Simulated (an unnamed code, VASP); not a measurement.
# One calculation of TiSi, two programs

File INCAR:

```
SYSTEM = TiSi
ALGO     = Normal         ! electronic algorithm
EDIFF    = 1E-6           ! SCF threshold, eV
ENCUT    = 520            ! plane-wave cutoff, eV
GGA      = PS             ! functional
ISIF     = 2              ! what is computed and relaxed
ISMEAR   = 0              ! smearing method
LASPH    = .TRUE.         ! aspherical terms in the spheres
LCHARG   = .TRUE.         ! write CHGCAR
LELF     = .TRUE.         ! ELF
LREAL    = .FALSE.        ! projectors in reciprocal space
LVHAR    = .TRUE.       
LWAVE    = .FALSE.        ! write WAVECAR
NBANDS   = 15             ! bands
NELM     = 100            ! most SCF steps
PREC     = Accurate       ! precision mode
SIGMA    = 0.15           ! smearing width, eV
```

The input KPOINTS:

```
k-points
0
G
  18 18 12
  0 0 0
```

The input POSCAR:

```
TiSi
1.0
    1.8161780000     -2.1176240000      0.0000000000
    1.8161780000      2.1176240000      0.0000000000
    0.0000000000      0.0000000000      3.7468749900
Ti Si
1 1
Direct
    0.5000000000      0.5000000000      0.0000000000
    0.0000000000      0.0000000000      0.5000000000
```

Input for the unnamed code:

```yaml
crystal:
  lattice:
    - [1.816178, -2.117624, 0.0]
    - [1.816178, 2.117624, 0.0]
    - [0.0, 0.0, 3.74687499]
  atoms:
    - { symbol: Ti, position: [0.5, 0.5, 0.0] }
    - { symbol: Si, position: [0.0, 0.0, 0.5] }
basis:
  ecutwfc: 420
kpoints:
  mp_grid: { grid: [18, 18, 12] }
hamiltonian:
  xc: pbesol
scf:
  occupations: { method: gaussian, width: 0.15 }
output:
  forces: true
  stress: true
  eigenvalues: true
```

Change from the starting cell: strain +0.000 along x and y, -0.015 along z, atoms carried along.

Alike in both runs: task single point; functional PBEsol; k mesh 18 × 18 × 12; occupations gaussian, width 0.15 eV; no spin polarisation.

|  | VASP | unnamed code |
| --- | --- | --- |
| version | VASP 6.6.1 | unnamed code |
| potentials or method | VASP PAW PBE potentials, release 64 (Ti_sv, Si) | scalar-relativistic, plane waves, PAW |
| plane-wave cutoff (eV) | 520 | 420 |
| valence electrons in the cell | 16 | 16 |

VASP gave:

* gap on the k mesh at the Fermi level (eV): none
* pressure (GPa): -2.0
* traceless stress, the component that is largest in VASP (GPa): 1.90

Problem. Which values does the unnamed code return?

Solution. gap on the k mesh at the Fermi level (eV): none; pressure (GPa): -2.0; traceless stress, the component that is largest in VASP (GPa): 1.84.

VASP's potentials were made for PBE, not for PBEsol. A gap of «none» marks a metal or a gap that the smearing closes.

Cost of the runs:

|  | unnamed code | VASP |
| --- | --- | --- |
| wall time | 6.2 s | not given |
| run on | 1 thread | 1 core |
| processor | Intel Xeon 6975P-C (Granite Rapids) | Intel Xeon 6975P-C (Granite Rapids) |
| launch command | `dft run input.yaml --threads 1 --pin off --max-ram 2560MiB --backend cpu --events-out ev --progress --plain --runs-dir out` | `mpirun -np 1 vasp_std > vasp.out` |

Each time is that of a single run on a host shared with other jobs, which can slow it. A run may also have computed things that aren't shown. The unnamed code was a development build.
